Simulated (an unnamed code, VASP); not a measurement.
## Te2Pt in VASP and in the unnamed code

Contents of INCAR:

```
SYSTEM = Te2Pt
PREC = Accurate
ENCUT = 400
EDIFF = 1E-6
ISMEAR = 0
SIGMA = 0.05
LREAL = .FALSE.
LASPH = .TRUE.
NELM = 120
ALGO = Normal
ISIF = 2
LWAVE = .FALSE.
LCHARG = .TRUE.
LDIPOL = .TRUE.
IDIPOL = 3
DIPOL = 0.5 0.5 0.399
GGA = PE
IVDW = 12
LELF = .TRUE.
LVHAR = .TRUE.
LVACPOTAV = .TRUE.
NBANDS = 31
GGA_COMPAT = .FALSE.
NELMDL = -8
```

File KPOINTS:

```
Automatic mesh
0
G
  9 9 1
  0 0 0
```

The input POSCAR:

```
Te2Pt
1.0
    3.9734935633      0.0000000000      0.0000000000
   -1.9867467817      3.4411463676      0.0000000000
    0.0000000000      0.0000000000     23.1334675916
Te Pt
4 2
Direct
    0.6666666667      0.3333333333      0.1945233667
    0.3333333333      0.6666666667      0.3162834870
    0.5000000000      1.3333333333      0.4818444858
    0.1666666667      1.6666666667      0.6036046060
    0.0000000000      0.0000000000      0.2554034269
   -0.1666666667      1.0000000000      0.5427245459
```

Input for the unnamed code:

```yaml
crystal:
  lattice:
    - [3.9734935633, 0.0, 0.0]
    - [-1.9867467817, 3.4411463676, 0.0]
    - [0.0, 0.0, 23.1334675916]
  atoms:
    - { symbol: Te, position: [0.6666666667, 0.3333333333, 0.1945233667] }
    - { symbol: Pt, position: [0.0, 0.0, 0.2554034269] }
    - { symbol: Te, position: [0.3333333333, 0.6666666667, 0.316283487] }
    - { symbol: Te, position: [0.5, 1.3333333333, 0.4818444858] }
    - { symbol: Pt, position: [-0.1666666667, 1.0, 0.5427245459] }
    - { symbol: Te, position: [0.1666666667, 1.6666666667, 0.603604606] }
basis:
  ecutwfc: 420
kpoints:
  mp_grid: { grid: [9, 9, 1] }
hamiltonian:
  xc: pbe
  pseudopotentials: { kind: paw, paw: { folder: soft_1 } }
  dispersion: d3bj
scf:
  occupations: { method: gaussian, width: 0.05 }
output:
  forces: true
  eigenvalues: true
efield:
  axis: 3
  dipole_correction: true
  ramp_width: 0.04
```

Alike in both runs: task single point; functional PBE; dispersion D3(BJ); k mesh 9 × 9 × 1; occupations gaussian, width 0.05 eV; no spin polarisation.

|  | VASP | unnamed code |
| --- | --- | --- |
| version | VASP 6.6.1 | unnamed code |
| potentials or method | VASP PAW PBE potentials, release 64 (Te, Pt), cutoff 400 eV | scalar-relativistic, plane waves, PAW |
| valence electrons in the cell | 44 | 100 |

The unnamed code gave:

| Property | Result |
| --- | --- |
| gap on the k mesh at the Fermi level (eV) | 0.49 |
| least direct gap on the mesh (eV) | 0.73 |
| rms of the force components (eV/Å) | 0.039 |

Question: Estimate VASP's values.

Answer: gap on the k mesh at the Fermi level (eV): 0.48; least direct gap on the mesh (eV): 0.71; rms of the force components (eV/Å): 0.036.

VASP's potentials hold 44 valence electrons a cell and the unnamed code's 100, so a difference there can come from the potentials and not from the codes.

Spin-orbit coupling is off throughout.

Time and hardware:

|  | VASP | unnamed code |
| --- | --- | --- |
| wall time | not given | 96 s |
| run on | 1 core | 1 thread |
| processor | Intel Xeon 6975P-C | Arm Neoverse V1 |
| launch command | `mpirun -np 1 vasp_std > vasp.out` | `dft run input.yaml --threads 1 --pin off --max-ram 3072MiB --backend cpu --events-out ev --progress --plain --runs-dir out` |

Each run was timed once on a host shared with other jobs, which can slow it. A time includes anything else that the run computed. The unnamed code was a development build.
